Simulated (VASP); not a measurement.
# As (P6_3/mmc) in VASP: notebook

The runs below take As through single point, relaxation of cell and atoms, with PBE.

All numbers are computed with VASP 6.6.1; they aren't measurements. Logs are shortened: lines on timing, memory, paths and dates and some standing lists are left out, and cuts for length are marked.

**1. The cell of the first run**

The structure is hexagonal, space group P6_3/mmc (No. 194). Conventional cell: a = 2.968 Å, b = 2.968 Å, c = 5.026 Å, α = 90.00°, β = 90.00°, γ = 120.00°. Within 3.9 Å of As (site symmetry -6m2) lie 12 As at 2.97 to 3.04 Å.

This isn't the form of As at room conditions, which is rhombohedral.

**2. Single point, PBE (atoms taken out, then relaxed in part)**

INCAR reads:

```
ALGO = Normal
EDIFF = 1E-7
ENCUT = 520
GGA = PE
ISIF = 2
ISMEAR = 0
LASPH = T
LCHARG = F
LREAL = F
LWAVE = F
NBANDS = 12
NELM = 100
PREC = Accurate
SIGMA = 0.1
```

KPOINTS reads:

```
k-points
0
Gamma
  6 6 4
```

POSCAR reads:

```
As
1.0
    2.9676319080      0.0000000000      0.0000000000
   -1.4838159540      2.5700446214      0.0000000000
    0.0000000000      0.0000000000      5.0262370409
As
2
Direct
    0.3333333333      0.6666666667      0.2500000000
    0.6666666667      0.3333333333      0.7500000000
```

Potentials or basis: VASP PAW PBE potentials, release 64 (As).

The run is started by

```
$ cat potpaw_PBE.64/As/POTCAR > POTCAR
$ mpirun -np 1 vasp_std > vasp.out
```

OUTCAR:

```text
EDIFF = 1E-7
   ENCUT = 520
   GGA = PE
   ISIF = 2
   ISMEAR = 0
   LASPH = T
   LREAL = F
   NELM = 100
   PREC = Accurate

 ion  position               nearest neighbor table
   1  0.333  0.667  0.250-
   2  0.667  0.333  0.750-

  LATTYP: Found a hexagonal cell.
 ALAT       =     2.9676319080
 C/A-ratio  =     1.6936861433

  Lattice vectors:

 A1 = (   2.9676319080,   0.0000000000,   0.0000000000)
 A2 = (  -1.4838159540,   2.5700446214,   0.0000000000)
 A3 = (   0.0000000000,   0.0000000000,   5.0262370409)

Analysis of symmetry for initial positions (statically):
=====================================================================
 Subroutine PRICEL returns:
 Original cell was already a primitive cell.

 Routine SETGRP: Setting up the symmetry group for a
 hexagonal supercell.

 Subroutine GETGRP returns: Found 24 space group operations
 (whereof 12 operations were pure point group operations)
 out of a pool of 24 trial point group operations.

The static configuration has the point symmetry D_3d.
 The point group associated with its full space group is D_6h.

Analysis of symmetry for dynamics (positions and initial velocities):
=====================================================================
 Subroutine PRICEL returns:
 Original cell was already a primitive cell.

 Routine SETGRP: Setting up the symmetry group for a
 hexagonal supercell.

 Subroutine GETGRP returns: Found 24 space group operations
 (whereof 12 operations were pure point group operations)
 out of a pool of 24 trial point group operations.

The dynamic configuration has the point symmetry D_3d.
 The point group associated with its full space group is D_6h.

 Subroutine INISYM returns: Found 24 space group operations
 (whereof 12 operations are pure point group operations),
 and found     1 'primitive' translations

----------------------------------------------------------------------------------------

                                     Primitive cell

  volume of cell :      38.3348

  direct lattice vectors                    reciprocal lattice vectors
     2.967631908  0.000000000  0.000000000     0.336969015  0.194549151  0.000000000
    -1.483815954  2.570044621  0.000000000     0.000000000  0.389098303  0.000000000
     0.000000000  0.000000000  5.026237041     0.000000000  0.000000000  0.198955997

  length of vectors
     2.967631908  2.967631908  5.026237041     0.389098303  0.389098303  0.198955997

  position of ions in fractional coordinates (direct lattice)
     0.333333333  0.666666667  0.250000000
     0.666666667  0.333333333  0.750000000

  ion indices of the primitive-cell ions
   primitive index   ion index
                 1           1
                 2           2

----------------------------------------------------------------------------------------

 KPOINTS: k-points

Automatic generation of k-mesh.
 Grid dimensions read from file:
 generate k-points for:    6    6    4

 Generating k-lattice:

  Cartesian coordinates                     Fractional coordinates (reciprocal lattice)
     0.056161502  0.032424859  0.000000000     0.166666667 -0.000000000  0.000000000
     0.000000000  0.064849717  0.000000000     0.000000000  0.166666667  0.000000000
     0.000000000  0.000000000  0.049738999     0.000000000  0.000000000  0.250000000

  Length of vectors
     0.064849717  0.064849717  0.049738999

  Shift w.r.t. Gamma in fractional coordinates (k-lattice)
     0.000000000  0.000000000  0.000000000

 Subroutine IBZKPT returns following result:
 ===========================================

 Found     21 irreducible k-points:

 Following reciprocal coordinates:
            Coordinates               Weight
  0.000000  0.000000  0.000000      1.000000
  0.166667 -0.000000  0.000000      6.000000
  0.333333 -0.000000  0.000000      6.000000
  0.500000 -0.000000  0.000000      3.000000
  0.166667  0.166667  0.000000      6.000000
  0.333333  0.166667  0.000000     12.000000
[... 13 lines left out ...]
  0.333333  0.166667  0.500000     12.000000
  0.333333  0.333333  0.500000      2.000000
   k-points           NKPTS =     21   k-points in BZ     NKDIM =     21   number of bands    NBANDS=     12
   number of dos      NEDOS =    301   number of ions     NIONS =      2
   total plane-waves  NPLWV =  23040
   dimension x,y,z NGX =    24 NGY =   24 NGZ =   40
   dimension x,y,z NGXF=    48 NGYF=   48 NGZF=   80
   ions per type =               2
   NGX,Y,Z   is equivalent  to a cutoff of  13.44, 13.44, 13.23 a.u.
   NGXF,Y,Z  is equivalent  to a cutoff of  26.89, 26.89, 26.46 a.u.
 SYSTEM =  unknown system
   PREC   = accura    normal or accurate (medium, high low for compatibility)
   ISTART =      0    job   : 0-new  1-cont  2-samecut
   ICHARG =      2    charge: 1-file 2-atom 10-const
   ISPIN  =      1    spin polarized calculation?
   LNONCOLLINEAR =      F non collinear calculations
   LSORBIT =      F    spin-orbit coupling
   LASPH  =      T    aspherical Exc in radial PAW
   ENCUT  =  520.0 eV  38.22 Ry    6.18 a.u.   5.52  5.52  9.35*2*pi/ulx,y,z
   NELM   =    100;   NELMIN=  2; NELMDL= -5     # of ELM steps
   EDIFF  = 0.1E-06   stopping-criterion for ELM
   LREAL  =      F    real-space projection
   EDIFFG = 0.1E-05   stopping-criterion for IOM
   NSW    =      0    number of steps for IOM
   IBRION =     -1    ionic relax: 0-MD 1-quasi-New 2-CG
   NFREE  =      0    steps in history (QN), initial steepest desc. (CG)
   ISIF   =      2    stress and relaxation
   ISYM   =      2    0-nonsym 1-usesym 2-fastsym
   POTIM  = 0.5000    time-step for ionic-motion
   TEBEG  =    0.0;   TEEND  =   0.0 temperature during run
   PSTRESS=    0.0 pullay stress
   NELECT =      10.0000    total number of electrons
   NUPDOWN=      -1.0000    fix difference up-down
   EMIN   =  10.00;   EMAX   =-10.00  energy-range for DOS
   EFERMI =   0.00;   METHOD = LEGACY
   ISMEAR =     0;   SIGMA  =   0.10  broadening in eV -4-tet -1-fermi 0-gaus
   EFERMI_NEDOS =   21; number of points for ismear=-14 and -15
   IALGO  =     38    algorithm
   IMIX   =      4    mixing-type and parameters
     AMIX     =   0.40;   BMIX     =  1.00
     AMIX_MAG =   1.60;   BMIX_MAG =  1.00
  volume/ion in A,a.u.               =      19.17       129.35
  Fermi-wavevector in a.u.,A,eV,Ry     =   1.046029  1.976708 14.887170  1.094176
  Thomas-Fermi vector in A             =   2.180850
   LORBIT       =      0    0 simple, 1 ext, 2 COOP (PROOUT), +10 PAW based schemes
   GGA     = PE    functional components
   LHFCALC =     F    Hartree Fock is set to
   AEXX    =    0.0000 exact exchange contribution
   IVDW    =     0    specifies the selected vdW correction
   LEPSILON=     F    determine dielectric tensor
   LRPA    =     F    only Hartree local field effects (RPA)
 non-spin polarized calculation
 Gauss-broadening in eV      SIGMA  =   0.10
  energy-cutoff  :      520.00
  volume of cell :       38.33
 maximum number of plane-waves:      1051
 NGX is ok and might be reduce to    24
   NGX = 11   NGY = 11   NGZ = 19

 number of electron      10.0000001 magnetization

 Free energy of the ion-electron system (eV)
  ---------------------------------------------------
  ext. energy  EPLUGINS =         0.00000000
  ---------------------------------------------------
  free energy    TOTEN  =        -8.49719826 eV

  energy without entropy =       -8.49539029  energy(sigma->0) =       -8.49629428

 E-fermi :   6.6238     XC(G=0): -10.7469

 val. band max:        6.3535116364   @ k =   0.5000  -0.0000   0.0000
 cond. band min:       6.7216181666   @ k =   0.1667   0.1667   0.5000
 fundamental gap:      0.3681065302
 Fermi energy:         6.6238321312

 k-point     1 :       0.0000    0.0000    0.0000
  band No.  band energies     occupation
      1      -8.6263      2.00000
      2      -4.6413      2.00000
      3      -0.2939      2.00000
      4      10.8455      0.00000
      5      10.8455      0.00000
      6      11.6864      0.00000
      7      12.3279      0.00000
      8      12.3279      0.00000
      9      16.4098      0.00000
     10      17.7569      0.00000
     11      18.8753      0.00000
     12      18.8753      0.00000

 k-point     2 :       0.1667   -0.0000    0.0000
  band No.  band energies     occupation
      1      -8.0348      2.00000
      2      -4.1149      2.00000
      3       0.3095      2.00000
      4       7.0369      0.00000
      5       9.4435      0.00000
      6       9.7672      0.00000
      7      11.3016      0.00000
      8      12.0264      0.00000
      9      15.2430      0.00000
     10      17.9259      0.00000
     11      18.6162      0.00000
     12      18.8225      0.00000

 k-point     3 :       0.3333   -0.0000    0.0000
  band No.  band energies     occupation
      1      -6.3139      2.00000
      2      -2.7978      2.00000
      3       2.0540      2.00000
      4       2.3916      2.00000
      5       5.5209      2.00000
      6       7.8926      0.00000
      7       8.9531      0.00000
      8      10.9412      0.00000
      9      12.9128      0.00000
     10      15.7482      0.00000
     11      17.2356      0.00000
     12      18.5816      0.00000
[... 241 lines left out ...]
 k-point    20 :       0.3333    0.1667    0.5000
  band No.  band energies     occupation
      1      -3.6395      2.00000
      2      -3.6395      2.00000
      3       1.5544      2.00000
      4       1.5544      2.00000
      5       5.4500      2.00000
      6       5.4500      2.00000
      7       8.7537      0.00000
      8       8.7537      0.00000
      9      14.8316      0.00000
     10      14.8316      0.00000
     11      17.3955      0.00000
     12      17.3955      0.00000

 k-point    21 :       0.3333    0.3333    0.5000
  band No.  band energies     occupation
      1      -2.5952      2.00000
      2      -2.5952      2.00000
      3       1.6844      2.00000
      4       1.6844      2.00000
      5       2.7054      2.00000
      6       2.7054      2.00000
      7       9.4773      0.00000
      8       9.4773      0.00000
      9      15.2564      0.00000
     10      15.2564      0.00000
     11      16.0902      0.00000
     12      16.0902      0.00000

------------------------ aborting loop because EDIFF is reached ----------------------------------------

  FORCE on cell =-STRESS in cart. coord.  units (eV):
  Direction    XX          YY          ZZ          XY          YZ          ZX
  --------------------------------------------------------------------------------------
  -------------------------------------------------------------------------------------
  Total       -0.0139748     -0.0139748      0.0022039      0.0000000     -0.0000000      0.0000000
  in kB       -0.5840653     -0.5840653      0.0921108      0.0000000     -0.0000000      0.0000000
  external PRESSURE =      -0.3586733 kB  Pullay stress =       0.0000000 kB

 VOLUME and BASIS-vectors are now :
 -----------------------------------------------------------------------------
  energy-cutoff  :      520.00
  volume of cell :       38.33
      direct lattice vectors                 reciprocal lattice vectors
     2.967631908  0.000000000  0.000000000     0.336969015  0.194549151  0.000000000
    -1.483815954  2.570044621  0.000000000     0.000000000  0.389098303  0.000000000
     0.000000000  0.000000000  5.026237041     0.000000000  0.000000000  0.198955997

 POSITION                                       TOTAL-FORCE (eV/Angst)
 -----------------------------------------------------------------------------------
     -0.00000      1.71336      1.25656         0.000000     -0.000000      0.000000
      1.48382      0.85668      3.76968        -0.000000      0.000000      0.000000
 -----------------------------------------------------------------------------------
    total drift:                               -0.000000      0.000000      0.000000

  FREE ENERGIE OF THE ION-ELECTRON SYSTEM (eV)
  ---------------------------------------------------
  free  energy   TOTEN  =        -8.4971982627 eV

  energy  without entropy=       -8.4953902904  energy(sigma->0) =       -8.49629428
```

It took 7.6 s on 1 thread of AMD EPYC 7R13 (Zen 3), shared host; peak memory 0.12 GiB.

Results:

- Free energy: -8.4972 eV
- Pressure: 0.0 GPa
- Band gap on the k mesh: zero (bands 5 and 6 overlap by 8.88 eV)

Levels at points of the mesh, in eV from the Fermi level:
| k point | band 1 | band 2 | band 3 | band 4 | band 5 | band 6 | band 7 | band 8 | band 9 | band 10 |
| --- | --- | --- | --- | --- | --- | --- | --- | --- | --- | --- |
| (0.00, 0.00, 0.00) | -15.25 | -11.27 | -6.92 | 4.22 | 4.22 | 5.06 | 5.70 | 5.70 | 9.79 | 11.13 |
| (0.50, 0.00, 0.00) | -10.93 | -9.52 | -5.42 | -3.98 | -2.62 | -0.27 | 0.70 | 3.83 | 5.55 | 8.83 |
| (0.00, 0.00, 0.50) | -13.90 | -13.90 | -1.59 | -1.59 | 4.96 | 4.96 | 4.96 | 4.96 | 10.91 | 10.91 |
| (0.50, 0.00, 0.50) | -10.02 | -10.02 | -6.29 | -6.29 | 1.60 | 1.60 | 1.92 | 1.92 | 7.08 | 7.08 |

Caveat: the k points lie up to 0.41 Å⁻¹ apart, too coarse for converged energies and pressures of a metal; the cell differs from its parent crystal (atoms taken out, then relaxed in part).

**3. Relaxation of cell and atoms, PBE (atoms taken out)**

INCAR reads:

```
SYSTEM = As
ALGO = Normal
EDIFF = 1E-7
EDIFFG = -0.0325
ENCUT = 600
GGA = PE
IBRION = 2
ISIF = 3
ISMEAR = 0
LASPH = .TRUE.
LCHARG = .FALSE.
LREAL = .FALSE.
LWAVE = .FALSE.
NELM = 60
NSW = 90
PREC = Accurate
SIGMA = 0.1
```

KPOINTS reads:

```
k-points
0
G
  6 6 4
  0 0 0
```

POSCAR reads:

```
As
1.0
    4.3613520577      0.0000000000      0.0000000000
   -2.1806760288      3.7770416768      0.0000000000
    0.0000000000      0.0000000000      7.7940382136
As
2
Direct
    0.3333333333      0.6666666667      0.2500000000
    0.6666666667      0.3333333333      0.7500000000
```

Potentials or basis: VASP PAW PBE potentials, release 64 (As).

The run is started by

```
$ cat potpaw_PBE.64/As/POTCAR > POTCAR
$ mpirun -np 1 vasp_std > vasp.out
```

It took 3.4 min on 1 thread of AMD EPYC 7R13 (Zen 3), shared host; peak memory 0.32 GiB.

Results (log left out):

| Item | Value |
| --- | --- |
| Free energy | -8.4982 eV |
| Relaxed volume | 19.18 Å³/atom |
| Relaxed cell | a = 2.969 Å, b = 2.969 Å, c = 5.025 Å, α = 90.00°, β = 90.00°, γ = 120.00° |
| Space group after relaxing (to 0.1 Å) | P6_3/mmc (No. 194) |
| Pressure after relaxing | -0.1 GPa |
| Band gap on the k mesh | zero (bands 5 and 6 overlap by 8.87 eV) |

Stress tensor (GPa, compression positive):
```
-0.16  0.00  0.00
 0.00 -0.16  0.00
 0.00  0.00  0.06
```

Final structure:
```cif
data_structure
_symmetry_space_group_name_H-M 'P 1'
_symmetry_Int_Tables_number 1
_cell_length_a 2.9688
_cell_length_b 2.9688
_cell_length_c 5.0251
_cell_angle_alpha 90.000
_cell_angle_beta 90.000
_cell_angle_gamma 120.000
_cell_volume 38.36
loop_
_atom_site_label
_atom_site_type_symbol
_atom_site_fract_x
_atom_site_fract_y
_atom_site_fract_z
_atom_site_occupancy
As1 As 0.33333 0.66667 0.25000 1
As2 As 0.66667 0.33333 0.75000 1
```

Levels at points of the mesh, in eV from the Fermi level:
| k point | band 2 | band 3 | band 4 | band 5 | band 6 | band 7 | band 8 | band 9 |
| --- | --- | --- | --- | --- | --- | --- | --- | --- |
| (0.00, 0.00, 0.00) | -11.26 | -6.91 | 4.21 | 4.21 | 5.07 | 5.69 | 5.69 | 9.77 |
| (0.50, 0.00, 0.00) | -9.52 | -5.42 | -3.98 | -2.62 | -0.27 | 0.69 | 3.83 | 5.55 |
| (0.00, 0.00, 0.50) | -13.90 | -1.58 | -1.58 | 4.95 | 4.95 | 4.95 | 4.95 | 10.90 |
| (0.50, 0.00, 0.50) | -10.02 | -6.28 | -6.28 | 1.60 | 1.60 | 1.91 | 1.91 | 7.08 |

Caveat: the cell differs from its parent crystal (atoms taken out); the volume moved by over 15 % at a fixed basis, so the end points are rough.
